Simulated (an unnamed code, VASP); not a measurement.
**Two plane-wave programs on Fe**

```
CELL_PARAMETERS angstrom
-1.38144 1.38144 1.49656
1.38144 -1.38144 1.49656
1.38144 1.38144 -1.49656
ATOMIC_POSITIONS crystal
Fe 0.00000 0.00000 0.00000
```

Change from the starting cell: strain -0.040 along x and y, +0.040 along z, atoms carried along.

Alike in both runs: task single point; functional PBEsol; k mesh 24 × 24 × 24; occupations gaussian, width 0.15 eV; collinear spin.

|  | VASP | unnamed code |
| --- | --- | --- |
| version | VASP 6.6.1 | unnamed code |
| potentials or method | VASP PAW PBE potentials, release 64 (Fe) | scalar-relativistic, plane waves, PAW |
| plane-wave cutoff (eV) | 520 | 420 |
| valence electrons in the cell | 8 | 16 |

The unnamed code gave:

| Quantity | Value |
| --- | --- |
| gap on the k mesh at the Fermi level (eV) | none |
| pressure (GPa) | -9.8 |
| traceless stress, the component that is largest in VASP (GPa) | -5.38 |
| net moment per atom (μB) | 2.20 |
| size of the moment on the site where the two differ most (μB) | 2.23 |

Task: Estimate VASP's values.

Result: gap on the k mesh at the Fermi level (eV): none; pressure (GPa): -9.9; traceless stress, the component that is largest in VASP (GPa): -5.30; net moment per atom (μB): 2.22; size of the moment on the site where the two differ most (μB): 2.21.

VASP's potentials were made for PBE, not for PBEsol. Site moments also hang on the region over which each program counts them. A gap of «none» marks a metal or a gap that the smearing closes. VASP's potentials hold 8 valence electrons a cell and the unnamed code's 16, so a difference there can come from the potentials and not from the codes.

Run times:

- unnamed code: 30 s of wall time on 1 thread of an Arm Neoverse V2, started by `dft run input.yaml --threads 1 --pin off --max-ram 2560MiB --backend cpu --events-out ev --progress --plain --runs-dir out`.

Each time is that of a single run on a shared host, so it is rough. A time includes anything else that the run computed. The unnamed code was a development build. These times show the scale of the cost.
